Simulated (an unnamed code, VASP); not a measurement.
Rb: VASP beside the unnamed code

The input POSCAR:

```
Rb
1.0
   -2.8677202310      2.8677202310      2.8677202310
    2.8677202310     -2.8677202310      2.8677202310
    2.8677202310      2.8677202310     -2.8677202310
Rb
1
Direct
    0.0000000000      0.0000000000      0.0000000000
```

INCAR.step1

```
PREC     = Accurate       # precision mode
ENCUT    = 520            # plane-wave cutoff, eV
ISMEAR   = 0              # smearing method
SIGMA    = 0.3            # smearing width, eV
LREAL    = F              # projectors in reciprocal space
LASPH    = T              # aspherical terms in the spheres
NELM     = 80             # most SCF steps
NBANDS   = 10             # bands
GGA      = PE             # functional
ALGO     = Normal         # electronic algorithm
EDIFF    = 1E-4           # SCF threshold, eV
LWAVE    = T              # write WAVECAR
LCHARG   = F              # write CHGCAR
```

The input INCAR.step2:

```
PREC     = Accurate       # precision mode
ENCUT    = 520            # plane-wave cutoff, eV
EDIFF    = 1E-6           # SCF threshold, eV
ISMEAR   = 0              # smearing method
SIGMA    = 0.3            # smearing width, eV
LREAL    = F              # projectors in reciprocal space
LASPH    = T              # aspherical terms in the spheres
NELM     = 80             # most SCF steps
ALGO     = Normal         # electronic algorithm
ISIF     = 2              # what is computed and relaxed
LWAVE    = F              # write WAVECAR
LCHARG   = F              # write CHGCAR
METAGGA  = R2SCAN         # meta-GGA
LMIXTAU  = T            
NBANDS   = 10             # bands
ISTART   = 1
```

The input KPOINTS:

```
Automatic mesh
0
Gamma
  8 8 8
```

Input for the unnamed code:

```yaml
crystal:
  lattice:
    - [-2.867720231, 2.867720231, 2.867720231]
    - [2.867720231, -2.867720231, 2.867720231]
    - [2.867720231, 2.867720231, -2.867720231]
  atoms:
    - { symbol: Rb, position: [0.0, 0.0, 0.0] }
hamiltonian:
  xc: r2scan
  pseudopotentials:
    kind: paw
    paw:
      Rb: "pseudopotentials/Rb.paw"
basis:
  ecutwfc: 500
  fft_grid_basis: typed
kpoints:
  mp_grid: { grid: [8, 8, 8], shift: [0, 0, 0] }
magnetization:
  spin_polarized: false
scf:
  occupations: { method: gaussian, width: 0.3 }
  lower_state_search: "off"
output:
  stress: true
```

Alike in both runs: task single point; functional r2SCAN; k mesh 8 × 8 × 8; occupations gaussian, width 0.3 eV; no spin polarisation.

```csv
,VASP,unnamed code
version,VASP 6.6.1,unnamed code
potentials or method,"VASP PAW PBE potentials, release 64 (Rb_sv)","plane waves (500 eV) with PAW, scalar-relativistic"
plane-wave cutoff (eV),520,500
valence electrons in the cell,9,9
```

```csv
,VASP,unnamed code,unnamed code less VASP
pressure (GPa),0.0,0.0,0.00
```

VASP's potentials were made for PBE, not for r2SCAN.

How long it took:

|  | VASP | unnamed code |
| --- | --- | --- |
| wall time | not given | 2.6 s |
| run on | 1 core | 2 threads |
| processor | Intel Xeon 6975P-C (Granite Rapids) | Arm Neoverse V1 |
| launch command | `mpirun -np 1 vasp_std > vasp.out` | `dft run input.yaml --threads 2 --pin off --max-ram 5120MiB --backend cpu --events-out ev --progress --plain --runs-dir out` |

Each time is that of a single run on a shared host, so it is rough. A run may also have computed things that aren't shown. The unnamed code was a development build.
